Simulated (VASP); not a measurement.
# Fe2O3 (Pn-3m) in VASP: notebook

Runs on Fe2O3. Level: PBE. Tasks: single point.

Everything below comes from runs of VASP 6.6.1. Logs are shortened: lines on timing, memory, paths and dates and some standing lists are left out, and cuts for length are marked.

### 1 The cell of the first run

The structure is cubic, space group Pn-3m (No. 224). The conventional cell has a = 4.584 Å, b = 4.584 Å, c = 4.584 Å, α = 90.00°, β = 90.00°, γ = 90.00°. Fe (site symmetry -3m) has 6 O at 1.98 Å within 2.6 Å. O (site symmetry -42m) has 4 Fe at 1.98 Å and 4 O at 2.29 Å within 2.6 Å.

### 2 Single point, PBE

INCAR

```
  ALGO = Normal
  EDIFF = 1E-6
  ENCUT = 520
  GGA = PE
  ISIF = 2
  ISMEAR = -1
  LASPH = T
  LCHARG = T
  LELF = T
  LREAL = F
  LVHAR = T
  LWAVE = F
  NBANDS = 45
  NELM = 80
  PREC = Accurate
  SIGMA = 0.06122561905347299
```

KPOINTS

```
k-points
0
Gamma
  12 12 12
```

POSCAR

```
Fe2O3
1.0
    4.5838209668      0.0000000000      0.0000000000
    0.0000000000      4.5838209668      0.0000000000
    0.0000000000      0.0000000000      4.5838209668
Fe O
4 6
Direct
    0.2500000000      0.2500000000      0.2500000000
    0.7500000000      0.7500000000      0.2500000000
    0.7500000000      0.2500000000      0.7500000000
    0.2500000000      0.7500000000      0.7500000000
    0.5000000000      0.0000000000      0.0000000000
    0.0000000000      0.5000000000      0.0000000000
    0.0000000000      0.0000000000      0.5000000000
    0.5000000000      0.5000000000      0.0000000000
    0.5000000000      0.0000000000      0.5000000000
    0.0000000000      0.5000000000      0.5000000000
```

Potentials or basis: VASP PAW PBE potentials, release 64 (Fe, O).

Run with:

```bash
cat potpaw_PBE.64/Fe/POTCAR potpaw_PBE.64/O/POTCAR > POTCAR
mpirun -np 1 vasp_std > vasp.out
```

OUTCAR:

```text
EDIFF = 1E-6
   ENCUT = 520
   GGA = PE
   ISIF = 2
   ISMEAR = -1
   LASPH = T
   LREAL = F
   NELM = 80
   PREC = Accurate

 ion  position               nearest neighbor table
   1  0.250  0.250  0.250-   5 1.98   6 1.98   7 1.98   8 1.98   9 1.98  10 1.98
   2  0.750  0.750  0.250-   5 1.98   6 1.98   7 1.98   8 1.98   9 1.98  10 1.98
   3  0.750  0.250  0.750-   5 1.98   6 1.98   7 1.98   8 1.98   9 1.98  10 1.98
   4  0.250  0.750  0.750-   5 1.98   6 1.98   7 1.98   8 1.98   9 1.98  10 1.98
   5  0.500  0.000  0.000-   1 1.98   2 1.98   3 1.98   4 1.98
   6  0.000  0.500  0.000-   1 1.98   2 1.98   3 1.98   4 1.98
   7  0.000  0.000  0.500-   1 1.98   2 1.98   3 1.98   4 1.98
   8  0.500  0.500  0.000-   1 1.98   2 1.98   3 1.98   4 1.98
   9  0.500  0.000  0.500-   1 1.98   2 1.98   3 1.98   4 1.98
  10  0.000  0.500  0.500-   1 1.98   2 1.98   3 1.98   4 1.98

  LATTYP: Found a simple cubic cell.
 ALAT       =     4.5838209668

  Lattice vectors:

 A1 = (   4.5838209668,   0.0000000000,   0.0000000000)
 A2 = (   0.0000000000,   4.5838209668,   0.0000000000)
 A3 = (   0.0000000000,   0.0000000000,   4.5838209668)

Analysis of symmetry for initial positions (statically):
=====================================================================
 Subroutine PRICEL returns:
 Original cell was already a primitive cell.

 Routine SETGRP: Setting up the symmetry group for a
 simple cubic supercell.

 Subroutine GETGRP returns: Found 48 space group operations
 (whereof 24 operations were pure point group operations)
 out of a pool of 48 trial point group operations.

The static configuration has the point symmetry T_d .
 The point group associated with its full space group is O_h .

Analysis of symmetry for dynamics (positions and initial velocities):
=====================================================================
 Subroutine PRICEL returns:
 Original cell was already a primitive cell.

 Routine SETGRP: Setting up the symmetry group for a
 simple cubic supercell.

 Subroutine GETGRP returns: Found 48 space group operations
 (whereof 24 operations were pure point group operations)
 out of a pool of 48 trial point group operations.

The dynamic configuration has the point symmetry T_d .
 The point group associated with its full space group is O_h .

 Subroutine INISYM returns: Found 48 space group operations
 (whereof 24 operations are pure point group operations),
 and found     1 'primitive' translations

----------------------------------------------------------------------------------------

                                     Primitive cell

  volume of cell :      96.3126

  direct lattice vectors                    reciprocal lattice vectors
     4.583820967  0.000000000  0.000000000     0.218158608  0.000000000  0.000000000
     0.000000000  4.583820967  0.000000000     0.000000000  0.218158608  0.000000000
     0.000000000  0.000000000  4.583820967     0.000000000  0.000000000  0.218158608

  length of vectors
     4.583820967  4.583820967  4.583820967     0.218158608  0.218158608  0.218158608

  position of ions in fractional coordinates (direct lattice)
     0.250000000  0.250000000  0.250000000
     0.750000000  0.750000000  0.250000000
     0.750000000  0.250000000  0.750000000
     0.250000000  0.750000000  0.750000000
     0.500000000  0.000000000  0.000000000
     0.000000000  0.500000000  0.000000000
     0.000000000  0.000000000  0.500000000
     0.500000000  0.500000000  0.000000000
     0.500000000  0.000000000  0.500000000
     0.000000000  0.500000000  0.500000000

  ion indices of the primitive-cell ions
   primitive index   ion index
                 1           1
                 2           2
                 3           3
                 4           4
                 5           5
                 6           6
                 7           7
                 8           8
                 9           9
                10          10

----------------------------------------------------------------------------------------

 KPOINTS: k-points

Automatic generation of k-mesh.
 Grid dimensions read from file:
 generate k-points for:   12   12   12

 Generating k-lattice:

  Cartesian coordinates                     Fractional coordinates (reciprocal lattice)
     0.018179884  0.000000000  0.000000000     0.083333333  0.000000000  0.000000000
     0.000000000  0.018179884  0.000000000     0.000000000  0.083333333  0.000000000
     0.000000000  0.000000000  0.018179884     0.000000000  0.000000000  0.083333333

  Length of vectors
     0.018179884  0.018179884  0.018179884

  Shift w.r.t. Gamma in fractional coordinates (k-lattice)
     0.000000000  0.000000000  0.000000000

 Subroutine IBZKPT returns following result:
 ===========================================

 Found     84 irreducible k-points:

 Following reciprocal coordinates:
            Coordinates               Weight
  0.000000  0.000000  0.000000      1.000000
  0.083333  0.000000  0.000000      6.000000
  0.166667  0.000000  0.000000      6.000000
  0.250000  0.000000  0.000000      6.000000
  0.333333  0.000000  0.000000      6.000000
  0.416667  0.000000  0.000000      6.000000
[... 16 lines left out ...]
  0.333333  0.333333  0.000000     12.000000
  0.416667  0.333333  0.000000     24.000000
 [... further k-points ...]
   k-points           NKPTS =     84   k-points in BZ     NKDIM =     84   number of bands    NBANDS=     45
   number of dos      NEDOS =    301   number of ions     NIONS =     10
   total plane-waves  NPLWV =  46656
   dimension x,y,z NGX =    36 NGY =   36 NGZ =   36
   dimension x,y,z NGXF=    72 NGYF=   72 NGZF=   72
   ions per type =               4   6
   NGX,Y,Z   is equivalent  to a cutoff of  13.06, 13.06, 13.06 a.u.
   NGXF,Y,Z  is equivalent  to a cutoff of  26.11, 26.11, 26.11 a.u.
 SYSTEM =  unknown system
   PREC   = accura    normal or accurate (medium, high low for compatibility)
   ISTART =      0    job   : 0-new  1-cont  2-samecut
   ICHARG =      2    charge: 1-file 2-atom 10-const
   ISPIN  =      1    spin polarized calculation?
   LNONCOLLINEAR =      F non collinear calculations
   LSORBIT =      F    spin-orbit coupling
   LASPH  =      T    aspherical Exc in radial PAW
   ENCUT  =  520.0 eV  38.22 Ry    6.18 a.u.   8.52  8.52  8.52*2*pi/ulx,y,z
   NELM   =     80;   NELMIN=  2; NELMDL= -5     # of ELM steps
   EDIFF  = 0.1E-05   stopping-criterion for ELM
   LREAL  =      F    real-space projection
   EDIFFG = 0.1E-04   stopping-criterion for IOM
   NSW    =      0    number of steps for IOM
   IBRION =     -1    ionic relax: 0-MD 1-quasi-New 2-CG
   NFREE  =      0    steps in history (QN), initial steepest desc. (CG)
   ISIF   =      2    stress and relaxation
   ISYM   =      2    0-nonsym 1-usesym 2-fastsym
   POTIM  = 0.5000    time-step for ionic-motion
   TEBEG  =    0.0;   TEEND  =   0.0 temperature during run
   PSTRESS=    0.0 pullay stress
   NELECT =      68.0000    total number of electrons
   NUPDOWN=      -1.0000    fix difference up-down
   EMIN   =  10.00;   EMAX   =-10.00  energy-range for DOS
   EFERMI =   0.00;   METHOD = LEGACY
   ISMEAR =    -1;   SIGMA  =   0.06  broadening in eV -4-tet -1-fermi 0-gaus
   EFERMI_NEDOS =   21; number of points for ismear=-14 and -15
   IALGO  =     38    algorithm
   IMIX   =      4    mixing-type and parameters
     AMIX     =   0.40;   BMIX     =  1.00
     AMIX_MAG =   1.60;   BMIX_MAG =  1.00
  volume/ion in A,a.u.               =       9.63        64.99
  Fermi-wavevector in a.u.,A,eV,Ry     =   1.457751  2.754751 28.912916  2.125039
  Thomas-Fermi vector in A             =   2.574516
   LORBIT       =      0    0 simple, 1 ext, 2 COOP (PROOUT), +10 PAW based schemes
   GGA     = PE    functional components
   LHFCALC =     F    Hartree Fock is set to
   AEXX    =    0.0000 exact exchange contribution
   IVDW    =     0    specifies the selected vdW correction
   LEPSILON=     F    determine dielectric tensor
   LRPA    =     F    only Hartree local field effects (RPA)
 non-spin polarized calculation
  energy-cutoff  :      520.00
  volume of cell :       96.31
 maximum number of plane-waves:      2624
 NGX is ok and might be reduce to    36
   NGX = 17   NGY = 17   NGZ = 17

 number of electron      67.9999995 magnetization

 Free energy of the ion-electron system (eV)
  ---------------------------------------------------
  ext. energy  EPLUGINS =         0.00000000
  ---------------------------------------------------
  free energy    TOTEN  =       -70.26867831 eV

  energy without entropy =      -70.09095416  energy(sigma->0) =      -70.17981623

 E-fermi :   4.2625     XC(G=0): -11.8963

 val. band max:        4.2614537937   @ k =   0.4167   0.3333   0.0000
 cond. band min:       4.2651722281   @ k =   0.5000   0.5000   0.3333
 fundamental gap:      0.0037184344
 Fermi energy:         4.2624689306

 k-point     1 :       0.0000    0.0000    0.0000
  band No.  band energies     occupation
      1     -16.2358      2.00000
      2     -14.7388      2.00000
      3     -14.7388      2.00000
      4     -13.6226      2.00000
      5     -13.6226      2.00000
      6     -12.6650      2.00000
[... 37 lines left out ...]
     44       6.8620      0.00000
     45       7.9901      0.00000

 k-point     2 :       0.0833    0.0000    0.0000
  band No.  band energies     occupation
      1     -16.2119      2.00000
      2     -14.7644      2.00000
      3     -14.7229      2.00000
      4     -13.6455      2.00000
      5     -13.6123      2.00000
      6     -12.6938      2.00000
[... 1048 lines left out ...]
 k-point    24 :       0.4167    0.3333    0.0000
  band No.  band energies     occupation
      1     -15.4203      2.00000
      2     -15.1351      2.00000
      3     -14.4896      2.00000
      4     -14.2277      2.00000
      5     -13.5545      2.00000
      6     -13.4159      2.00000
[... 37 lines left out ...]
     44       6.6520      0.00000
     45      10.6810      0.00000

 [... further k-points ...]

------------------------ aborting loop because EDIFF is reached ----------------------------------------

  FORCE on cell =-STRESS in cart. coord.  units (eV):
  Direction    XX          YY          ZZ          XY          YZ          ZX
  --------------------------------------------------------------------------------------
  -------------------------------------------------------------------------------------
  Total       -6.7431322     -6.7431322     -6.7431322     -0.0000000     -0.0000000     -0.0000000
  in kB     -112.1732536   -112.1732536   -112.1732536     -0.0000000     -0.0000000     -0.0000000
  external PRESSURE =    -112.1732536 kB  Pullay stress =       0.0000000 kB

 VOLUME and BASIS-vectors are now :
 -----------------------------------------------------------------------------
  energy-cutoff  :      520.00
  volume of cell :       96.31
      direct lattice vectors                 reciprocal lattice vectors
     4.583820967  0.000000000  0.000000000     0.218158608  0.000000000  0.000000000
     0.000000000  4.583820967  0.000000000     0.000000000  0.218158608  0.000000000
     0.000000000  0.000000000  4.583820967     0.000000000  0.000000000  0.218158608

 POSITION                                       TOTAL-FORCE (eV/Angst)
 -----------------------------------------------------------------------------------
      1.14596      1.14596      1.14596         0.000000      0.000000      0.000000
      3.43787      3.43787      1.14596         0.000000     -0.000000      0.000000
      3.43787      1.14596      3.43787        -0.000000     -0.000000     -0.000000
      1.14596      3.43787      3.43787        -0.000000     -0.000000      0.000000
      2.29191      0.00000      0.00000        -0.000000      0.000000      0.000000
      0.00000      2.29191      0.00000        -0.000000      0.000000      0.000000
      0.00000      0.00000      2.29191        -0.000000      0.000000      0.000000
      2.29191      2.29191      0.00000        -0.000000      0.000000      0.000000
      2.29191      0.00000      2.29191        -0.000000      0.000000     -0.000000
      0.00000      2.29191      2.29191        -0.000000      0.000000     -0.000000
 -----------------------------------------------------------------------------------
    total drift:                               -0.000000      0.000000     -0.000000

  FREE ENERGIE OF THE ION-ELECTRON SYSTEM (eV)
  ---------------------------------------------------
  free  energy   TOTEN  =       -70.2686783060 eV

  energy  without entropy=      -70.0909541592  energy(sigma->0) =      -70.17981623
```

It took 7.2 min on 1 thread of Oxide Virtual Turin-like, shared host; peak memory 0.35 GiB.

Results:

```
Free energy            : -70.2687 eV
Pressure               : -11.2 GPa
Band gap on the k mesh : zero (band 34 reaches 4.57 eV, above the bottom of band 35 at 4.26 eV)
```

Caveat: the run has no spin polarisation; semilocal functionals often make such compounds metallic where correlation or magnetic order opens a gap, which also shifts bond lengths.

### 3 Single point, PBE

This run uses another cell than the first one, of 8.90 Å³/atom, 0.925 times its volume.

INCAR

```
SYSTEM = Fe2O3
PREC = Accurate
ENCUT = 520
EDIFF = 1E-6
ISMEAR = -1
SIGMA = 0.06122561905347299
LREAL = .FALSE.
LASPH = .TRUE.
NELM = 60
ALGO = Normal
ISIF = 2
LWAVE = .FALSE.
LCHARG = .FALSE.
GGA = PE
NBANDS = 45
```

KPOINTS

```
Automatic mesh
0
G
  12 12 12
  0 0 0
```

POSCAR: that of step 2 with these lines changed.

```diff
@@ -2,5 +2,5 @@
 1.0
-    4.5838209668      0.0000000000      0.0000000000
-    0.0000000000      4.5838209668      0.0000000000
-    0.0000000000      0.0000000000      4.5838209668
+    4.4654755615      0.0000000000      0.0000000000
+    0.0000000000      4.4654755615      0.0000000000
+    0.0000000000      0.0000000000      4.4654755615
 Fe O
```

Potentials or basis: VASP PAW PBE potentials, release 64 (Fe, O).

Run with:

```bash
cat potpaw_PBE.64/Fe/POTCAR potpaw_PBE.64/O/POTCAR > POTCAR
mpirun -np 1 vasp_std > vasp.out
```

It took 7.8 min on 1 thread of Oxide Virtual Turin-like, shared host; peak memory 0.33 GiB.

Results (log left out):

```yaml
Free_energy: -70.3884 eV
Pressure: 6.8 GPa
Band_gap_on_the_k_mesh: zero (band 34 reaches 5.52 eV, above the bottom of band 35 at 5.16 eV)
```

Levels at points of the mesh, in eV from the Fermi level:
```tsv
k point	band 31	band 32	band 33	band 34	band 35	band 36	band 37	band 38
(0.00, 0.00, 0.00)	-0.47	-0.47	-0.47	0.35	0.35	0.35	0.64	0.64
(0.50, 0.00, 0.00)	-0.35	-0.35	0.03	0.03	0.17	0.17	1.16	1.16
(0.50, 0.50, 0.00)	-0.33	-0.33	-0.03	-0.03	0.09	0.09	1.48	1.48
(0.50, 0.50, 0.50)	-0.64	-0.64	-0.64	0.06	0.06	0.06	0.86	0.86
```

Caveat: the run has no spin polarisation; semilocal functionals often make such compounds metallic where correlation or magnetic order opens a gap, which also shifts bond lengths. With open d or f shells a metallic result of PBE can be an artefact of self-interaction; +U or a hybrid may open a gap.

### 4 Single point, PBE

This run uses another cell than the first one, of 9.09 Å³/atom, 0.943 times its volume.

INCAR

```
SYSTEM = Fe2O3
ALGO = Normal
EDIFF = 1E-7
ENCUT = 520
GGA = PE
ISIF = 2
ISMEAR = -1
LASPH = .TRUE.
LCHARG = .FALSE.
LREAL = .FALSE.
LWAVE = .FALSE.
NBANDS = 45
NELM = 100
PREC = Accurate
SIGMA = 0.06122561905347299
```

KPOINTS

```
k-points
0
G
  12 12 12
  0 0 0
```

POSCAR: that of step 3 with these lines changed.

```diff
@@ -2,5 +2,5 @@
 1.0
-    4.4654755615      0.0000000000      0.0000000000
-    0.0000000000      4.4654755615      0.0000000000
-    0.0000000000      0.0000000000      4.4654755615
+    4.4956486089      0.0000000000      0.0000000000
+    0.0000000000      4.4956486089      0.0000000000
+    0.0000000000      0.0000000000      4.4956486089
 Fe O
```

Run with:

```bash
cat potpaw_PBE.64/Fe/POTCAR potpaw_PBE.64/O/POTCAR > POTCAR
mpirun -np 1 vasp_std > vasp.out
```

It took 8.6 min on 1 thread of Oxide Virtual Turin-like, shared host; peak memory 0.33 GiB.

It converged, with:

| Item | Value |
| --- | --- |
| Free energy | -70.4376 eV |
| Pressure | 1.5 GPa |
| Band gap on the k mesh | zero (band 34 reaches 5.27 eV, above the bottom of band 35 at 4.92 eV) |

Levels at points of the mesh, in eV from the Fermi level:
| k point | band 31 | band 32 | band 33 | band 34 | band 35 | band 36 | band 37 | band 38 |
| --- | --- | --- | --- | --- | --- | --- | --- | --- |
| (0.00, 0.00, 0.00) | -0.45 | -0.45 | -0.45 | 0.34 | 0.34 | 0.34 | 0.59 | 0.59 |
| (0.50, 0.00, 0.00) | -0.34 | -0.34 | 0.03 | 0.03 | 0.16 | 0.16 | 1.11 | 1.11 |
| (0.50, 0.50, 0.00) | -0.32 | -0.32 | -0.03 | -0.03 | 0.09 | 0.09 | 1.44 | 1.44 |
| (0.50, 0.50, 0.50) | -0.62 | -0.62 | -0.62 | 0.05 | 0.05 | 0.05 | 0.81 | 0.81 |

Caveat: the run has no spin polarisation; semilocal functionals often make such compounds metallic where correlation or magnetic order opens a gap, which also shifts bond lengths. Spin polarisation is off, so any magnetic state and its effect on volume and gap are missing.

### 5 The runs side by side

```csv
cell,gap on the mesh (eV),pressure (GPa)
"a = 4.584 Å, 10 atoms",none,-11.2
"a = 4.465 Å, 10 atoms",none,6.8
"a = 4.496 Å, 10 atoms",none,1.5
```

Alike in all rows: task single point; level PBE; potentials or basis VASP PAW PBE potentials, release 64 (Fe, O); no spin polarisation; k mesh 12 × 12 × 12; cutoff (eV) 520; smearing fermi-dirac 0.0612256 eV.

Caveats: the run has no spin polarisation; semilocal functionals often make such compounds metallic where correlation or magnetic order opens a gap, which also shifts bond lengths.

Total energies depend on the potentials used, so only differences within one code and one set of settings carry meaning.
